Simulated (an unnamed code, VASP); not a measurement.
## Two plane-wave programs on AlGa3O6

```xyz
10
Lattice="3.0540 0.0000 0.0000 0.5838 4.9208 0.0000 0.4454 1.5103 7.8719" Properties=species:S:1:pos:R:3 pbc="T T T"
Al    2.1405    1.7867    0.7906
Ga    1.8086    5.9968    6.6292
Ga    1.2414    4.3739    2.2277
Ga    2.8653    3.3435    5.0802
O     2.7757    4.0456    3.2179
O     1.5594    3.4603    0.6237
O     1.3297    2.3078    4.9921
O     3.2826    4.9054    6.0044
O     2.7540    2.2634    7.2434
O     0.6073    1.2588    1.6707
```

Alike in both runs: task single point; functional r2SCAN; k mesh 10 × 6 × 4; occupations gaussian, width 0.02 eV; no spin polarisation.

```csv
,VASP,unnamed code
version,VASP 6.6.1,unnamed code
potentials or method,"VASP PAW PBE potentials, release 64 (Al, Ga_d, O)","scalar-relativistic, plane waves, PAW"
plane-wave cutoff (eV),520,500
valence electrons in the cell,78,78
```

The unnamed code gave:

- gap on the k mesh at the Fermi level (eV): 3.04
- least direct gap on the mesh (eV): 3.04
- pressure (GPa): -6.7
- traceless stress, the component that is largest in VASP (GPa): 0.31
- rms of the force components (eV/Å): 0.104

**Question.** Estimate VASP's values.

**Answer.** gap on the k mesh at the Fermi level (eV): 3.02; least direct gap on the mesh (eV): 3.02; pressure (GPa): -5.6; traceless stress, the component that is largest in VASP (GPa): 0.26; rms of the force components (eV/Å): 0.076.

VASP's potentials were made for PBE, not for r2SCAN. Atom by atom the forces differ by 0.049 eV/Å (rms over components).

Time and hardware:

|  | VASP | unnamed code |
| --- | --- | --- |
| wall time | not given | 114 s |
| run on | 4 cores (one MPI rank each) | 4 threads |
| processor | virtual AMD Turin | Intel Xeon 6975P-C (Granite Rapids) |
| launch command | `mpirun -np 4 vasp_std > vasp.out` | `dft run input.yaml --threads 4 --pin off --max-ram 8192MiB --backend cpu --events-out ev --progress --plain --runs-dir out` |

Each time is that of a single run on a host shared with other jobs, which can slow it. A run may also have computed things that aren't shown. The unnamed code was a development build. These times show the scale of the cost.
